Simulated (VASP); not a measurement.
WSe2: relaxation of cell and atoms with PBE

System: WSe2, a slab with vacuum.

```
W Se
1.0
     4.25873    0.00000    0.00000
    -2.12936    3.68817    0.00000
     0.00000    0.00000   18.00000
W Se
1 2
Direct
  0.00000 0.00000 0.50000
  0.33333 0.66667 0.59614
  0.66667 0.33333 0.40386
```

- Program: VASP 6.6.1
- Task: relaxation of cell and atoms
- Functional: PBE
- Potentials or basis: VASP PAW PBE potentials, release 64 (W_sv, Se)
- Cutoff: 500 eV
- k mesh: 6 × 6 × 1
- Occupations: fermi-dirac, width 0.02 eV
- Spin: no spin polarisation
- Dipole correction: yes
- Further INCAR settings: ALGO = Normal; EDIFF = 1e-07; NELMDL = -8; IBRION = 2; EDIFFG = -0.005; NSW = 80; ISIF = 3

* Relaxed cell: a = 3.292 Å, b = 3.292 Å, c = 18.000 Å, α = 90.00°, β = 90.00°, γ = 120.00°
* Space group after relaxing (to 0.1 Å): P-3m1 (No. 164)
* Energy gained by relaxing: 1406.7 meV/atom
* Ionic steps: 13
* Band gap on the k mesh: zero (bands 13 and 14 overlap by 0.38 eV)

Step by step:
```tsv
step	energy change (eV)	largest force (eV/Å)	pressure (GPa)	volume (Å³)
1	0.0000	2.8151	-6.89	282.72
2	-4.0697	1.5021	2.96	174.32
3	-4.1422	0.6144	0.35	182.86
4	-4.1763	0.3827	0.13	180.14
5	-4.2078	0.0263	-0.37	174.41
6	-4.2129	0.0980	-0.58	172.57
7	-4.2084	0.4062	-0.84	168.92
8	-4.2144	0.1869	-0.66	171.48
9	-4.1924	0.2509	1.37	162.67
10	-4.2199	0.0545	-0.08	168.70
11	-4.2199	0.0519	-0.07	168.65
12	-4.2202	0.0107	-0.02	168.91
13	-4.2202	0.0014	0.00	168.97
```

Final structure:
```cif
data_structure
_symmetry_space_group_name_H-M 'P 1'
_symmetry_Int_Tables_number 1
_cell_length_a 3.2923
_cell_length_b 3.2923
_cell_length_c 18.0000
_cell_angle_alpha 90.000
_cell_angle_beta 90.000
_cell_angle_gamma 120.000
_cell_volume 168.97
loop_
_atom_site_label
_atom_site_type_symbol
_atom_site_fract_x
_atom_site_fract_y
_atom_site_fract_z
_atom_site_occupancy
W1 W 0.00000 0.00000 0.50000 1
Se1 Se 0.33333 0.66667 0.59583 1
Se2 Se 0.66667 0.33333 0.40417 1
```

Levels at points of the mesh, in eV from the Fermi level:
```tsv
k point	band 11	band 12	band 13	band 14	band 15	band 16
(0.00, 0.00, 0.00)	-1.30	-0.67	-0.67	0.21	0.21	3.37
(0.50, 0.00, 0.00)	-3.11	-2.29	-1.46	1.48	1.90	3.44
```

It took 4.1 min on 1 thread of Intel(R) Xeon(R) 6975P-C (Granite Rapids) (shared host), peak memory 0.4 GiB.

Caveat: the volume moved by over 15 % at a fixed basis, so the end points are rough; the relaxation moved the vacuum too, so the length across it says nothing of the material; spin-orbit coupling is left out, which moves the levels of the heavy elements.
